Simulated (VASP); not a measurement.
# Co (Fm-3m) in VASP: notebook

The runs below take Co through single point, with PBE.

Everything below comes from runs of VASP 6.6.1. Logs are shortened: lines on timing, memory, paths and dates and some standing lists are left out, and cuts for length are marked.

**1. The cell of the first run**

Symmetry: Fm-3m, No. 225, cubic system. The conventional cell has a = 3.615 Å, b = 3.615 Å, c = 3.615 Å, α = 90.00°, β = 90.00°, γ = 90.00°. Within 3.4 Å of Co (site symmetry m-3m) lie 12 Co at 2.56 Å.

**2. Single point, PBE**

Contents of INCAR:

```
SYSTEM = Co
PREC = Accurate
ENCUT = 520
EDIFF = 1E-7
ISMEAR = -1
SIGMA = 0.05
LREAL = .False.
LASPH = .True.
NELM = 80
ALGO = Normal
ISIF = 2
LWAVE = .False.
LCHARG = .False.
GGA = PE
ISYM = 0
NBANDS = 16
```

Contents of KPOINTS:

```
Automatic mesh
0
Gamma
  11 7 9
  0 0 0
```

Contents of POSCAR:

```
Co
1.0
    0.0000000000     -1.8074000000     -1.8074000000
   -3.6148000000     -1.8074000000     -1.8074000000
    0.0000000000      1.8074000000     -1.8074000000
Co
2
Direct
    0.0000000000      0.0000000000      0.0000000000
    0.0000000000      0.5000000000      0.5000000000
```

Potentials or basis: VASP PAW PBE potentials, release 64 (Co).

The run is started by

```
$ cat potpaw_PBE.64/Co/POTCAR > POTCAR
$ mpirun -np 1 vasp_std > vasp.out
```

OUTCAR:

```text
SYSTEM = Co
   PREC = Accurate
   ENCUT = 520
   EDIFF = 1E-7
   ISMEAR = -1
   LREAL = .False.
   LASPH = .True.
   NELM = 80
   ISIF = 2
   GGA = PE
   ISYM = 0

 ion  position               nearest neighbor table
   1  0.000  0.000  0.000-   2 2.56   2 2.56   2 2.56   2 2.56   2 2.56   2 2.56   2 2.56   2 2.56

   2  0.000  0.500  0.500-   1 2.56   1 2.56   1 2.56   1 2.56   1 2.56   1 2.56   1 2.56   1 2.56

IMPORTANT INFORMATION: All symmetrisations will be switched off!
NOSYMM: (Re-)initialisation of all symmetry stuff for point group C_1.

----------------------------------------------------------------------------------------

                                     Primitive cell

  volume of cell :      23.6169

  direct lattice vectors                    reciprocal lattice vectors
     0.000000000 -1.807400000 -1.807400000     0.276640478 -0.276640478 -0.276640478
    -3.614800000 -1.807400000 -1.807400000    -0.276640478  0.000000000  0.000000000
     0.000000000  1.807400000 -1.807400000     0.000000000  0.276640478 -0.276640478

  length of vectors
     2.556049593  4.427207761  2.556049593     0.479155363  0.276640478  0.391228716

  position of ions in fractional coordinates (direct lattice)
     0.000000000  0.000000000  0.000000000
     0.000000000  0.500000000  0.500000000

  ion indices of the primitive-cell ions
   primitive index   ion index
                 1           1
                 2           2

----------------------------------------------------------------------------------------

 KPOINTS: Automatic mesh

Automatic generation of k-mesh.
 Grid dimensions read from file:
 generate k-points for:   11    7    9

 Generating k-lattice:

  Cartesian coordinates                     Fractional coordinates (reciprocal lattice)
     0.025149134 -0.025149134 -0.025149134     0.090909091  0.000000000  0.000000000
    -0.039520068  0.000000000  0.000000000     0.000000000  0.142857143  0.000000000
     0.000000000  0.030737831 -0.030737831     0.000000000  0.000000000  0.111111111

  Length of vectors
     0.043559578  0.039520068  0.043469857

  Shift w.r.t. Gamma in fractional coordinates (k-lattice)
     0.000000000  0.000000000  0.000000000

 -----------------------------------------------------------------------------
|                                                                             |
|           W    W    AA    RRRRR   N    N  II  N    N   GGGG   !!!           |
|           W    W   A  A   R    R  NN   N  II  NN   N  G    G  !!!           |
|           W    W  A    A  R    R  N N  N  II  N N  N  G       !!!           |
|           W WW W  AAAAAA  RRRRR   N  N N  II  N  N N  G  GGG   !            |
|           WW  WW  A    A  R   R   N   NN  II  N   NN  G    G                |
|           W    W  A    A  R    R  N    N  II  N    N   GGGG   !!!           |
|                                                                             |
|     Your reciprocal lattice and k-lattice belong to different lattice       |
|     classes:                                                                |
|                                                                             |
|        The reciprocal lattice is simple tetragonal,                         |
|        whereas your k-lattice is simple monoclinic.                         |
|                                                                             |
|     Results are often still useful ...                                      |
|                                                                             |
 -----------------------------------------------------------------------------

 WARNING: IBZKPT: internal override: KBLOWUP is changed to .FALSE.
      ... skipping the blow-up phase ...

 Subroutine IBZKPT returns following result:
 ===========================================

 Found    347 irreducible k-points:

 Following reciprocal coordinates:
            Coordinates               Weight
  0.000000  0.000000  0.000000      1.000000
  0.090909  0.000000  0.000000      2.000000
  0.181818  0.000000  0.000000      2.000000
  0.272727  0.000000  0.000000      2.000000
  0.363636  0.000000  0.000000      2.000000
  0.454545  0.000000  0.000000      2.000000
[... 16 lines left out ...]
  0.454545  0.285714  0.000000      2.000000
 -0.454545  0.285714  0.000000      2.000000
 [... further k-points ...]
   k-points           NKPTS =    347   k-points in BZ     NKDIM =    347   number of bands    NBANDS=     16
   number of dos      NEDOS =    301   number of ions     NIONS =      2
   total plane-waves  NPLWV =  14400
   dimension x,y,z NGX =    20 NGY =   36 NGZ =   20
   dimension x,y,z NGXF=    40 NGYF=   72 NGZF=   40
   ions per type =               2
   NGX,Y,Z   is equivalent  to a cutoff of  13.01, 13.52, 13.01 a.u.
   NGXF,Y,Z  is equivalent  to a cutoff of  26.02, 27.04, 26.02 a.u.
 SYSTEM =  Co
   PREC   = accura    normal or accurate (medium, high low for compatibility)
   ISTART =      0    job   : 0-new  1-cont  2-samecut
   ICHARG =      2    charge: 1-file 2-atom 10-const
   ISPIN  =      1    spin polarized calculation?
   LNONCOLLINEAR =      F non collinear calculations
   LSORBIT =      F    spin-orbit coupling
   LASPH  =      T    aspherical Exc in radial PAW
   ENCUT  =  520.0 eV  38.22 Ry    6.18 a.u.   4.75  8.23  4.75*2*pi/ulx,y,z
   NELM   =     80;   NELMIN=  2; NELMDL= -5     # of ELM steps
   EDIFF  = 0.1E-06   stopping-criterion for ELM
   LREAL  =      F    real-space projection
   EDIFFG = 0.1E-05   stopping-criterion for IOM
   NSW    =      0    number of steps for IOM
   IBRION =     -1    ionic relax: 0-MD 1-quasi-New 2-CG
   NFREE  =      0    steps in history (QN), initial steepest desc. (CG)
   ISIF   =      2    stress and relaxation
   ISYM   =      0    0-nonsym 1-usesym 2-fastsym
   POTIM  = 0.5000    time-step for ionic-motion
   TEBEG  =    0.0;   TEEND  =   0.0 temperature during run
   PSTRESS=    0.0 pullay stress
   NELECT =      18.0000    total number of electrons
   NUPDOWN=      -1.0000    fix difference up-down
   EMIN   =  10.00;   EMAX   =-10.00  energy-range for DOS
   EFERMI =   0.00;   METHOD = LEGACY
   ISMEAR =    -1;   SIGMA  =   0.05  broadening in eV -4-tet -1-fermi 0-gaus
   EFERMI_NEDOS =   21; number of points for ismear=-14 and -15
   IALGO  =     38    algorithm
   IMIX   =      4    mixing-type and parameters
     AMIX     =   0.40;   BMIX     =  1.00
     AMIX_MAG =   1.60;   BMIX_MAG =  1.00
  volume/ion in A,a.u.               =      11.81        79.69
  Fermi-wavevector in a.u.,A,eV,Ry     =   1.495402  2.825901 30.425731  2.236228
  Thomas-Fermi vector in A             =   2.607552
   LORBIT       =      0    0 simple, 1 ext, 2 COOP (PROOUT), +10 PAW based schemes
   GGA     = PE    functional components
   LHFCALC =     F    Hartree Fock is set to
   AEXX    =    0.0000 exact exchange contribution
   IVDW    =     0    specifies the selected vdW correction
   LEPSILON=     F    determine dielectric tensor
   LRPA    =     F    only Hartree local field effects (RPA)
 non-spin polarized calculation
  energy-cutoff  :      520.00
  volume of cell :       23.62
 maximum number of plane-waves:       657
   NGX =  9   NGY = 17   NGZ =  9

 number of electron      17.9999998 magnetization

 Free energy of the ion-electron system (eV)
  ---------------------------------------------------
  ext. energy  EPLUGINS =         0.00000000
  ---------------------------------------------------
  free energy    TOTEN  =       -13.41953910 eV

  energy without entropy =      -13.37222074  energy(sigma->0) =      -13.39587992

 E-fermi :   8.8700     XC(G=0): -12.9310

 val. band max:        8.8681320590   @ k =   0.0909  -0.1429   0.3333
 cond. band min:       8.8700235298   @ k =   0.0909   0.2857   0.1111
 fundamental gap:      0.0018914707
 Fermi energy:         8.8699666486

 k-point     1 :       0.0000    0.0000    0.0000
  band No.  band energies     occupation
      1       0.6697      2.00000
      2       4.9100      2.00000
      3       5.4805      2.00000
      4       7.3029      2.00000
      5       7.3083      2.00000
      6       7.3090      2.00000
[... 8 lines left out ...]
     15      23.3062      0.00000
     16      28.1303      0.00000

 k-point     2 :       0.0909    0.0000    0.0000
  band No.  band energies     occupation
      1       0.9769      2.00000
      2       5.0289      2.00000
      3       5.5832      2.00000
      4       7.2194      2.00000
      5       7.3763      2.00000
      6       7.3781      2.00000
[... 8 lines left out ...]
     15      23.7841      0.00000
     16      28.9744      0.00000

 k-point     3 :       0.1818    0.0000    0.0000
  band No.  band energies     occupation
      1       1.8581      2.00000
      2       5.3388      2.00000
      3       5.8563      2.00000
      4       7.0261      2.00000
      5       7.5025      2.00000
      6       7.5025      2.00000
[... 8 lines left out ...]
     15      25.1195      0.00000
     16      26.3049      0.00000

 k-point     4 :       0.2727    0.0000    0.0000
  band No.  band energies     occupation
      1       3.1397      2.00000
      2       5.4918      2.00000
      3       6.2949      2.00000
      4       6.9408      2.00000
      5       7.2181      2.00000
      6       7.4892      2.00000
[... 8 lines left out ...]
     15      23.9756      0.00000
     16      27.1008      0.00000
[... 324 lines left out ...]
 k-point    22 :       0.3636    0.2857    0.0000
  band No.  band energies     occupation
      1       3.6411      2.00000
      2       5.9326      2.00000
      3       6.2751      2.00000
      4       6.7043      2.00000
      5       6.9919      2.00000
      6       7.3706      2.00000
[... 8 lines left out ...]
     15      22.7369      0.00000
     16      25.9497      0.00000

 k-point    23 :       0.4545    0.2857    0.0000
  band No.  band energies     occupation
      1       4.7625      2.00000
      2       5.4024      2.00000
      3       6.7759      2.00000
      4       6.9096      2.00000
      5       7.0935      2.00000
      6       7.1424      2.00000
[... 8 lines left out ...]
     15      23.9308      0.00000
     16      25.7411      0.00000

 k-point    24 :      -0.4545    0.2857    0.0000
  band No.  band energies     occupation
      1       4.7298      2.00000
      2       5.1810      2.00000
      3       6.9346      2.00000
      4       7.1993      2.00000
      5       7.3571      2.00000
      6       7.4525      2.00000
[... 8 lines left out ...]
     15      26.0595      0.00000
     16      27.7796      0.00000

 [... further k-points ...]

------------------------ aborting loop because EDIFF is reached ----------------------------------------

  FORCE on cell =-STRESS in cart. coord.  units (eV):
  Direction    XX          YY          ZZ          XY          YZ          ZX
  --------------------------------------------------------------------------------------
  -------------------------------------------------------------------------------------
  Total       -3.7026286     -3.6931965     -3.6931964     -0.0004233     -0.0193076     -0.0004237
  in kB     -251.1874342   -250.5475604   -250.5475533     -0.0287169     -1.3098361     -0.0287452
  external PRESSURE =    -250.7608493 kB  Pullay stress =       0.0000000 kB

 VOLUME and BASIS-vectors are now :
 -----------------------------------------------------------------------------
  energy-cutoff  :      520.00
  volume of cell :       23.62
      direct lattice vectors                 reciprocal lattice vectors
     0.000000000 -1.807400000 -1.807400000     0.276640478 -0.276640478 -0.276640478
    -3.614800000 -1.807400000 -1.807400000    -0.276640478  0.000000000  0.000000000
     0.000000000  1.807400000 -1.807400000     0.000000000  0.276640478 -0.276640478

 POSITION                                       TOTAL-FORCE (eV/Angst)
 -----------------------------------------------------------------------------------
      0.00000      0.00000      0.00000         0.000000     -0.000000     -0.000000
     -1.80740      0.00000     -1.80740        -0.000000      0.000000      0.000000
 -----------------------------------------------------------------------------------
    total drift:                                0.000000      0.000000     -0.000000

  FREE ENERGIE OF THE ION-ELECTRON SYSTEM (eV)
  ---------------------------------------------------
  free  energy   TOTEN  =       -13.4195391042 eV

  energy  without entropy=      -13.3722207402  energy(sigma->0) =      -13.39587992
```

Run time: 2 min. Hardware: 1 thread of Intel Xeon 6975P-C, shared host; peak memory 0.23 GiB.

Results:

```yaml
Free_energy: -13.4195 eV
Pressure: -25.1 GPa
Band_gap_on_the_k_mesh: zero (band 9 reaches 9.27 eV, above the bottom of band 10 at 8.36 eV)
```

Caveat: the run has no spin polarisation. Spin polarisation is off, so any magnetic state and its effect on volume and gap are missing.

**3. Single point, PBE, collinear spin, ferromagnetic start**

Contents of INCAR:

```
SYSTEM = Co
ALGO = Normal
EDIFF = 1E-6
ENCUT = 520
GGA = PE
ISIF = 2
ISMEAR = -1
ISPIN = 2
ISYM = 0
LASPH = .True.
LCHARG = .True.
LELF = .True.
LMAXMIX = 4
LORBIT = 11
LREAL = .False.
LVHAR = .True.
LWAVE = .False.
MAGMOM = 3 3
NBANDS = 20
NELM = 150
PREC = Accurate
SIGMA = 0.05
```

Contents of KPOINTS:

```
k-points
0
Gamma
  11 7 9
  0 0 0
```

POSCAR is that of step 2.

Potentials or basis: VASP PAW PBE potentials, release 64 (Co).

The run is started by

```
$ cat potpaw_PBE.64/Co/POTCAR > POTCAR
$ mpirun -np 1 vasp_std > vasp.out
```

It took 4.5 min on 1 thread of Intel Xeon 6975P-C, shared host; peak memory 0.33 GiB.

The run converged. Its results:

| Quantity | Value |
| --- | --- |
| Free energy | -13.9551 eV |
| Pressure | -14.4 GPa |
| Net moment | 3.36 μB per cell |
| Site moments | Co +1.72 μB |
| Valence electrons inside the program's atomic spheres | Co 8.12 |

Stress tensor (GPa, compression positive):
```
-14.29  -0.07  -0.07
 -0.07 -14.39  -0.13
 -0.07  -0.13 -14.39
```

Levels at points of the mesh, in eV from the Fermi level:
Spin up:
```csv
k point,band 9,band 10,band 11,band 12,band 13,band 14
"(0.00, 0.00, 0.00)",-1.07,-0.70,-0.70,2.35,8.70,14.02
```
Spin down:
| k point | band 6 | band 7 | band 8 | band 9 | band 10 | band 11 |
| --- | --- | --- | --- | --- | --- | --- |
| (0.00, 0.00, 0.00) | -1.02 | 0.30 | 0.30 | 1.08 | 1.14 | 1.14 |

(Part 1 of 2 ends here.)
